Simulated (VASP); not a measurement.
# TePb (Fm-3m) in VASP: notebook

Runs on TePb. Level: PBE. Tasks: single point.

All numbers are computed with VASP 6.6.1; they aren't measurements. Logs are shortened: lines on timing, memory, paths and dates and some standing lists are left out, and cuts for length are marked.

## Step 1: The cell of the first run

It takes space group Fm-3m (No. 225, cubic). Conventional cell: a = 6.462 Å, b = 6.462 Å, c = 6.462 Å, α = 90.00°, β = 90.00°, γ = 90.00°. Pb (site symmetry m-3m) has 6 Te at 3.23 Å within 4.3 Å. Te (site symmetry m-3m) has 6 Pb at 3.23 Å within 4.3 Å.

## Step 2: Single point, PBE

File INCAR:

```
PREC = Accurate ; ENCUT = 500
EDIFF = 1E-6 ; ISMEAR = 0
SIGMA = 0.1 ; LREAL = False
LASPH = True ; NELM = 120
ALGO = Normal ; ISIF = 2
LWAVE = False ; LCHARG = True
GGA = PE ; LELF = True
LVHAR = True ; NBANDS = 17
GGA_COMPAT = False
```

File KPOINTS:

```
Automatic mesh
0
Gamma
  6 6 6
```

File POSCAR:

```
TePb
1.0
    0.0000000000      3.2310000000      3.2310000000
    3.2310000000      0.0000000000      3.2310000000
    3.2310000000      3.2310000000      0.0000000000
Pb Te
1 1
Direct
    0.0000000000      0.0000000000      0.0000000000
    0.5000000000      0.5000000000      0.5000000000
```

Potentials or basis: VASP PAW PBE potentials, release 64 (Pb_d, Te).

Run with:

```bash
$ cat potpaw_PBE.64/Pb_d/POTCAR potpaw_PBE.64/Te/POTCAR > POTCAR
$ mpirun -np 1 vasp_std > vasp.out
```

OUTCAR:

```text
PREC = Accurate
   ENCUT = 500
   EDIFF = 1E-6
   ISMEAR = 0
   LREAL = False
   LASPH = True
   NELM = 120
   ISIF = 2
   GGA = PE

 ion  position               nearest neighbor table
   1  0.000  0.000  0.000-   2 3.23   2 3.23   2 3.23   2 3.23   2 3.23   2 3.23
   2  0.500  0.500  0.500-   1 3.23   1 3.23   1 3.23   1 3.23   1 3.23   1 3.23

  LATTYP: Found a face centered cubic cell.
 ALAT       =     6.4620000000

  Lattice vectors:

 A1 = (   0.0000000000,   3.2310000000,   3.2310000000)
 A2 = (   3.2310000000,   0.0000000000,   3.2310000000)
 A3 = (   3.2310000000,   3.2310000000,   0.0000000000)

Analysis of symmetry for initial positions (statically):
=====================================================================
 Subroutine PRICEL returns:
 Original cell was already a primitive cell.

 Routine SETGRP: Setting up the symmetry group for a
 face centered cubic supercell.

 Subroutine GETGRP returns: Found 48 space group operations
 (whereof 48 operations were pure point group operations)
 out of a pool of 48 trial point group operations.

The static configuration has the point symmetry O_h .

Analysis of symmetry for dynamics (positions and initial velocities):
=====================================================================
 Subroutine PRICEL returns:
 Original cell was already a primitive cell.

 Routine SETGRP: Setting up the symmetry group for a
 face centered cubic supercell.

 Subroutine GETGRP returns: Found 48 space group operations
 (whereof 48 operations were pure point group operations)
 out of a pool of 48 trial point group operations.

The dynamic configuration has the point symmetry O_h .

 Subroutine INISYM returns: Found 48 space group operations
 (whereof 48 operations are pure point group operations),
 and found     1 'primitive' translations

----------------------------------------------------------------------------------------

                                     Primitive cell

  volume of cell :      67.4592

  direct lattice vectors                    reciprocal lattice vectors
     0.000000000  3.231000000  3.231000000    -0.154750851  0.154750851  0.154750851
     3.231000000  0.000000000  3.231000000     0.154750851 -0.154750851  0.154750851
     3.231000000  3.231000000  0.000000000     0.154750851  0.154750851 -0.154750851

  length of vectors
     4.569324020  4.569324020  4.569324020     0.268036337  0.268036337  0.268036337

  position of ions in fractional coordinates (direct lattice)
     0.000000000  0.000000000  0.000000000
     0.500000000  0.500000000  0.500000000

  ion indices of the primitive-cell ions
   primitive index   ion index
                 1           1
                 2           2

----------------------------------------------------------------------------------------

 KPOINTS: Automatic mesh

Automatic generation of k-mesh.
 Grid dimensions read from file:
 generate k-points for:    6    6    6

 Generating k-lattice:

  Cartesian coordinates                     Fractional coordinates (reciprocal lattice)
    -0.025791809  0.025791809  0.025791809     0.166666667  0.000000000  0.000000000
     0.025791809 -0.025791809  0.025791809     0.000000000  0.166666667  0.000000000
     0.025791809  0.025791809 -0.025791809     0.000000000  0.000000000  0.166666667

  Length of vectors
     0.044672723  0.044672723  0.044672723

  Shift w.r.t. Gamma in fractional coordinates (k-lattice)
     0.000000000  0.000000000  0.000000000

 Subroutine IBZKPT returns following result:
 ===========================================

 Found     16 irreducible k-points:

 Following reciprocal coordinates:
            Coordinates               Weight
  0.000000  0.000000  0.000000      1.000000
  0.166667  0.000000  0.000000      8.000000
  0.333333  0.000000  0.000000      8.000000
  0.500000  0.000000  0.000000      4.000000
  0.166667  0.166667  0.000000      6.000000
  0.333333  0.166667  0.000000     24.000000
[... 8 lines left out ...]
 -0.333333  0.333333  0.166667     24.000000
 -0.333333  0.500000  0.166667     12.000000
   k-points           NKPTS =     16   k-points in BZ     NKDIM =     16   number of bands    NBANDS=     17
   number of dos      NEDOS =    301   number of ions     NIONS =      2
   total plane-waves  NPLWV =  46656
   dimension x,y,z NGX =    36 NGY =   36 NGZ =   36
   dimension x,y,z NGXF=    72 NGYF=   72 NGZF=   72
   ions per type =               1   1
   NGX,Y,Z   is equivalent  to a cutoff of  13.10, 13.10, 13.10 a.u.
   NGXF,Y,Z  is equivalent  to a cutoff of  26.20, 26.20, 26.20 a.u.
 SYSTEM =  unknown system
   PREC   = accura    normal or accurate (medium, high low for compatibility)
   ISTART =      0    job   : 0-new  1-cont  2-samecut
   ICHARG =      2    charge: 1-file 2-atom 10-const
   ISPIN  =      1    spin polarized calculation?
   LNONCOLLINEAR =      F non collinear calculations
   LSORBIT =      F    spin-orbit coupling
   LASPH  =      T    aspherical Exc in radial PAW
   ENCUT  =  500.0 eV  36.75 Ry    6.06 a.u.   8.33  8.33  8.33*2*pi/ulx,y,z
   NELM   =    120;   NELMIN=  2; NELMDL= -5     # of ELM steps
   EDIFF  = 0.1E-05   stopping-criterion for ELM
   LREAL  =      F    real-space projection
[... 7 lines left out ...]
   TEBEG  =    0.0;   TEEND  =   0.0 temperature during run
   PSTRESS=    0.0 pullay stress
   NELECT =      20.0000    total number of electrons
   NUPDOWN=      -1.0000    fix difference up-down
   EMIN   =  10.00;   EMAX   =-10.00  energy-range for DOS
   EFERMI =   0.00;   METHOD = LEGACY
   ISMEAR =     0;   SIGMA  =   0.10  broadening in eV -4-tet -1-fermi 0-gaus
   EFERMI_NEDOS =   21; number of points for ismear=-14 and -15
   IALGO  =     38    algorithm
   IMIX   =      4    mixing-type and parameters
     AMIX     =   0.40;   BMIX     =  1.00
     AMIX_MAG =   1.60;   BMIX_MAG =  1.00
  volume/ion in A,a.u.               =      33.73       227.62
  Fermi-wavevector in a.u.,A,eV,Ry     =   1.091619  2.062861 16.213147  1.191633
  Thomas-Fermi vector in A             =   2.227868
   LORBIT       =      0    0 simple, 1 ext, 2 COOP (PROOUT), +10 PAW based schemes
   GGA     = PE    functional components
   LHFCALC =     F    Hartree Fock is set to
   AEXX    =    0.0000 exact exchange contribution
   IVDW    =     0    specifies the selected vdW correction
   LEPSILON=     F    determine dielectric tensor
   LRPA    =     F    only Hartree local field effects (RPA)
 non-spin polarized calculation
 Gauss-broadening in eV      SIGMA  =   0.10
  energy-cutoff  :      500.00
  volume of cell :       67.46
 maximum number of plane-waves:      1736
 NGX is ok and might be reduce to    36

 number of electron      20.0000003 magnetization

 Free energy of the ion-electron system (eV)
  ---------------------------------------------------
  ext. energy  EPLUGINS =         0.00000000
  ---------------------------------------------------
  free energy    TOTEN  =        -7.50211952 eV

  energy without entropy =       -7.50211951  energy(sigma->0) =       -7.50211952

 E-fermi :   5.9928     XC(G=0):  -9.3008

 val. band max:        5.6254012229   @ k =   0.5000   0.0000   0.0000
 cond. band min:       6.3604699328   @ k =   0.5000   0.0000   0.0000
 fundamental gap:      0.7350687099
 Fermi energy:         5.9928255202

 k-point     1 :       0.0000    0.0000    0.0000
  band No.  band energies     occupation
      1     -11.0975      2.00000
      2     -11.0975      2.00000
      3     -11.0883      2.00000
      4     -11.0883      2.00000
      5     -11.0883      2.00000
      6      -6.3943      2.00000
[... 9 lines left out ...]
     16      11.4204      0.00000
     17      12.9888      0.00000

 k-point     2 :       0.1667    0.0000    0.0000
  band No.  band energies     occupation
      1     -11.1008      2.00000
      2     -11.1008      2.00000
      3     -11.0876      2.00000
      4     -11.0844      2.00000
      5     -11.0844      2.00000
      6      -6.1578      2.00000
[... 9 lines left out ...]
     16      11.9274      0.00000
     17      14.6276      0.00000

 k-point     3 :       0.3333    0.0000    0.0000
  band No.  band energies     occupation
      1     -11.1085      2.00000
      2     -11.1085      2.00000
      3     -11.0864      2.00000
      4     -11.0755      2.00000
      5     -11.0755      2.00000
      6      -5.5123      2.00000
[... 9 lines left out ...]
     16      13.2851      0.00000
     17      16.6359      0.00000

 k-point     4 :       0.5000    0.0000    0.0000
  band No.  band energies     occupation
      1     -11.1125      2.00000
      2     -11.1125      2.00000
      3     -11.0860      2.00000
      4     -11.0709      2.00000
      5     -11.0709      2.00000
      6      -4.9592      2.00000
[... 9 lines left out ...]
     16      14.8656      0.00000
     17      14.8693      0.00000

 k-point     5 :       0.1667    0.1667    0.0000
  band No.  band energies     occupation
      1     -11.1089      2.00000
      2     -11.0948      2.00000
      3     -11.0908      2.00000
      4     -11.0822      2.00000
      5     -11.0822      2.00000
      6      -6.0799      2.00000
[... 9 lines left out ...]
     16      12.7564      0.00000
     17      13.6814      0.00000

 k-point     6 :       0.3333    0.1667    0.0000
  band No.  band energies     occupation
      1     -11.1199      2.00000
      2     -11.0979      2.00000
      3     -11.0900      2.00000
      4     -11.0766      2.00000
      5     -11.0738      2.00000
      6      -5.5737      2.00000
[... 9 lines left out ...]
     16      14.0818      0.00000
     17      15.3522      0.00000

 k-point     7 :       0.5000    0.1667    0.0000
  band No.  band energies     occupation
      1     -11.1231      2.00000
      2     -11.1055      2.00000
      3     -11.0849      2.00000
      4     -11.0742      2.00000
      5     -11.0693      2.00000
      6      -4.9167      2.00000
[... 9 lines left out ...]
     16      15.0347      0.00000
     17      15.5425      0.00000

 k-point     8 :      -0.3333    0.1667    0.0000
  band No.  band energies     occupation
      1     -11.1156      2.00000
      2     -11.1093      2.00000
      3     -11.0832      2.00000
      4     -11.0744      2.00000
      5     -11.0738      2.00000
      6      -5.1019      2.00000
[... 9 lines left out ...]
     16      14.4225      0.00000
     17      15.8906      0.00000

 k-point     9 :      -0.1667    0.1667    0.0000
  band No.  band energies     occupation
      1     -11.1069      2.00000
      2     -11.1045      2.00000
      3     -11.0866      2.00000
      4     -11.0815      2.00000
      5     -11.0775      2.00000
      6      -5.7822      2.00000
[... 9 lines left out ...]
     16      13.8183      0.00000
     17      14.1118      0.00000

 k-point    10 :       0.3333    0.3333    0.0000
  band No.  band energies     occupation
      1     -11.1402      2.00000
      2     -11.0957      2.00000
      3     -11.0892      2.00000
      4     -11.0692      2.00000
      5     -11.0692      2.00000
      6      -5.2673      2.00000
[... 9 lines left out ...]
     16      14.7520      0.00000
     17      15.5109      0.00000

 k-point    11 :       0.5000    0.3333    0.0000
  band No.  band energies     occupation
      1     -11.1470      2.00000
      2     -11.0933      2.00000
      3     -11.0922      2.00000
      4     -11.0672      2.00000
      5     -11.0652      2.00000
      6      -4.7931      2.00000
[... 9 lines left out ...]
     16      15.6650      0.00000
     17      16.5030      0.00000

 k-point    12 :      -0.3333    0.3333    0.0000
  band No.  band energies     occupation
      1     -11.1343      2.00000
      2     -11.1013      2.00000
      3     -11.0838      2.00000
      4     -11.0737      2.00000
      5     -11.0685      2.00000
      6      -4.6643      2.00000
[... 9 lines left out ...]
     16      13.9880      0.00000
     17      15.9556      0.00000

 k-point    13 :       0.5000    0.5000    0.0000
  band No.  band energies     occupation
      1     -11.1596      2.00000
      2     -11.0982      2.00000
      3     -11.0864      2.00000
      4     -11.0623      2.00000
      5     -11.0623      2.00000
      6      -4.7111      2.00000
[... 9 lines left out ...]
     16      16.5659      0.00000
     17      16.6766      0.00000

 k-point    14 :       0.5000    0.3333    0.1667
  band No.  band energies     occupation
      1     -11.1307      2.00000
      2     -11.0993      2.00000
      3     -11.0881      2.00000
      4     -11.0729      2.00000
      5     -11.0694      2.00000
      6      -5.0441      2.00000
[... 9 lines left out ...]
     16      14.6865      0.00000
     17      15.1800      0.00000

 k-point    15 :      -0.3333    0.3333    0.1667
  band No.  band energies     occupation
      1     -11.1338      2.00000
      2     -11.1022      2.00000
      3     -11.0811      2.00000
      4     -11.0788      2.00000
      5     -11.0658      2.00000
      6      -4.6636      2.00000
[... 9 lines left out ...]
     16      15.8846      0.00000
     17      16.0672      0.00000

 k-point    16 :      -0.3333    0.5000    0.1667
  band No.  band energies     occupation
      1     -11.1468      2.00000
      2     -11.0951      2.00000
      3     -11.0897      2.00000
      4     -11.0717      2.00000
      5     -11.0623      2.00000
      6      -4.5973      2.00000
[... 9 lines left out ...]
     16      16.3398      0.00000
     17      17.1809      0.00000

------------------------ aborting loop because EDIFF is reached ----------------------------------------

  FORCE on cell =-STRESS in cart. coord.  units (eV):
  Direction    XX          YY          ZZ          XY          YZ          ZX
  --------------------------------------------------------------------------------------
  -------------------------------------------------------------------------------------
  Total        0.8760261      0.8760261      0.8760261      0.0000000      0.0000000      0.0000000
  in kB       20.8059110     20.8059110     20.8059110      0.0000000      0.0000000      0.0000000
  external PRESSURE =      20.8059110 kB  Pullay stress =       0.0000000 kB

 VOLUME and BASIS-vectors are now :
 -----------------------------------------------------------------------------
  energy-cutoff  :      500.00
  volume of cell :       67.46
      direct lattice vectors                 reciprocal lattice vectors
     0.000000000  3.231000000  3.231000000    -0.154750851  0.154750851  0.154750851
     3.231000000  0.000000000  3.231000000     0.154750851 -0.154750851  0.154750851
     3.231000000  3.231000000  0.000000000     0.154750851  0.154750851 -0.154750851

 POSITION                                       TOTAL-FORCE (eV/Angst)
 -----------------------------------------------------------------------------------
      0.00000      0.00000      0.00000         0.000000     -0.000000      0.000000
      3.23100      3.23100      3.23100        -0.000000      0.000000     -0.000000
 -----------------------------------------------------------------------------------
    total drift:                               -0.000000      0.000000      0.000000

  FREE ENERGIE OF THE ION-ELECTRON SYSTEM (eV)
  ---------------------------------------------------
  free  energy   TOTEN  =        -7.5021195172 eV

  energy  without entropy=       -7.5021195143  energy(sigma->0) =       -7.50211952
```

Wall time 32 s (1 thread of Intel Xeon 8481C, shared host); peak memory 0.2 GiB.

Results:

```
Free energy            : -7.5021 eV
Pressure               : 2.1 GPa
Band gap on the k mesh : 0.74 eV
```

Caveat: spin-orbit coupling is left out, which moves the levels of the heavy elements. A k mesh can miss the band edges.

## Step 3: Single point, PBE

This run uses another cell than the first one, of 35.45 Å³/atom.

File INCAR:

```
SYSTEM = TePb
PREC = Accurate
ENCUT = 500
EDIFF = 1E-6
ISMEAR = 0
SIGMA = 0.01
LREAL = .FALSE.
LASPH = .TRUE.
NELM = 120
ALGO = Normal
ISIF = 2
LWAVE = .FALSE.
LCHARG = .FALSE.
GGA = PE
NBANDS = 17
GGA_COMPAT = .FALSE.
```

File KPOINTS:

```
Automatic mesh
0
G
  6 6 6
  0 0 0
```

File POSCAR:

```
TePb
1.0
    0.0000000000      3.2849548141      3.2849548141
    3.2849548141      0.0000000000      3.2849548141
    3.2849548141      3.2849548141      0.0000000000
Pb Te
1 1
Direct
    0.0000000000      0.0000000000      0.0000000000
    0.5000000000      0.5000000000      0.5000000000
```

Potentials or basis: VASP PAW PBE potentials, release 64 (Pb_d, Te).

Run with:

```bash
$ cat potpaw_PBE.64/Pb_d/POTCAR potpaw_PBE.64/Te/POTCAR > POTCAR
$ mpirun -np 1 vasp_std > vasp.out
```

It took 35 s on 1 thread of Intel Xeon 8481C, shared host; peak memory 0.2 GiB.

It converged, with:

| Item | Value |
| --- | --- |
| Free energy | -7.5239 eV |
| Pressure | -0.1 GPa |
| Band gap on the k mesh | 0.83 eV |

Levels at points of the mesh, in eV from the valence-band top:
```
           k point  band 7  band 8  band 9  band 10  band 11  band 12  band 13  band 14
(0.00, 0.00, 0.00)   -5.71   -1.15   -1.15    -1.15     4.03     4.03     4.03     5.92
(0.50, 0.00, 0.00)   -8.33   -0.73   -0.73     0.00     0.83     1.40     1.40     8.34
(0.50, 0.50, 0.00)   -7.21   -4.11   -2.51    -2.51     3.51     5.30     5.30     6.43
```

Caveat: spin-orbit coupling is left out, which moves the levels of the heavy elements. A k mesh can miss the band edges.
